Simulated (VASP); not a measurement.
Set up this calculation in VASP 6.6.1, as the native input.

```
Task                   : single point
Functional             : PBEsol
Potentials or basis    : VASP PAW PBE potentials, release 64 (Co, W_sv)
Cutoff                 : 520 eV
k mesh                 : 12 × 12 × 12
Occupations            : gaussian, width 0.15 eV
Spin                   : no spin polarisation
Dipole correction      : no
Further INCAR settings : ALGO = Fast; EDIFF = 1e-06; NBANDS = 34
```

The structure of CoW3 lies in POSCAR:

```
CoW3
1.0
    3.8582449849      0.0000000000      0.0000000000
    0.0000000000      3.8582449849      0.0289368374
    0.0000000000      0.0289368374      3.8582449849
Co W
1 3
Direct
    0.0000000000      0.0000000000      0.0000000000
    0.0000000000      0.5000000000      0.5000000000
    0.5000000000      0.0000000000      0.5000000000
    0.5000000000      0.5000000000      0.0000000000
```

This cell differs from its parent crystal: strain +0.0150 x Voigt [0, 0, 0, 1, 0, 0].

One way to write it, as run:

INCAR

```
SYSTEM = CoW3
  PREC = Accurate
  ENCUT = 520
  EDIFF = 1E-6
  ISMEAR = 0
  SIGMA = 0.15
  LREAL = .FALSE.
  LASPH = .TRUE.
  NELM = 60
  ALGO = Fast
  ISIF = 2
  LWAVE = .FALSE.
  LCHARG = .FALSE.
  GGA = PS
  NBANDS = 34
```

KPOINTS

```
regular mesh
0
G
  12 12 12
  0 0 0
```

Potentials or basis: VASP PAW PBE potentials, release 64 (Co, W_sv).

The run is started by

```bash
$ cat potpaw_PBE.64/Co/POTCAR potpaw_PBE.64/W_sv/POTCAR > POTCAR
$ mpirun -np 1 vasp_std > vasp.out
```

Results of the run:

```
Pressure               : 0.8 GPa
Band gap on the k mesh : zero (an odd number of electrons rules out a gap without spin polarisation)
```

Caveat: the cell differs from its parent crystal (strain +0.0150 x Voigt [0, 0, 0, 1, 0, 0]); the PAW data sets were made with another functional, which shifts forces and pressure a little; spin-orbit coupling is left out, which moves the levels of the heavy elements; the run has no spin polarisation.

It took 5.9 min on 1 thread of AMD EPYC 9R45 96-Core Processor (Zen 5), with other jobs on the host, peak memory 0.51 GiB.
